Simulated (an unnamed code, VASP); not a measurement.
**HfN: VASP beside the unnamed code**

```xyz
2
Lattice="0.0000 2.2341 2.2341 2.2341 0.0000 2.2341 2.2341 2.2341 0.0000" Properties=species:S:1:pos:R:3 pbc="T T T"
Hf    0.0000    0.0000    0.0000
N     2.2341    2.2341    2.2341
```

Alike in both runs: functional LDA; k mesh 16 × 16 × 16; occupations gaussian, width 0.1 eV; no spin polarisation.

The unnamed code relaxed the structure, and its values are those at the end. VASP's run is a single point on that final structure, the one shown.

```csv
,VASP,unnamed code
version,VASP 6.6.1,unnamed code
potentials or method,"VASP PAW LDA potentials, release 64 (Hf_pv, N), cutoff 600 eV","scalar-relativistic, plane waves, PAW"
valence electrons in the cell,15,31
```

VASP gave:

```
gap on the k mesh at the Fermi level (eV) : none
pressure (GPa)                            : -1.3
```

**Question.** What did the unnamed code give for the same quantities?

**Answer.** gap on the k mesh at the Fermi level (eV): none; pressure (GPa): 0.0.

LDA's correlation is that of Perdew and Zunger in VASP and of Perdew and Wang (1992) in the unnamed code. A gap of «none» marks a metal or a gap that the smearing closes. VASP's potentials hold 15 valence electrons a cell and the unnamed code's 31, so a difference there can come from the potentials and not from the codes.

Spin-orbit coupling is off throughout.

Time and hardware:

- unnamed code: 6.5 s of wall time on 4 threads of an AMD EPYC 7R13 (Zen 3), started by `dft run input.yaml --threads 4 --pin off --max-ram 66560MiB --backend cpu --events-out ev --progress --plain --runs-dir out`.

Each run was timed once on a shared host, so it is rough. The unnamed code's time covers its whole relaxation, of 7 steps. The unnamed code was a development build. These times show the scale of the cost.
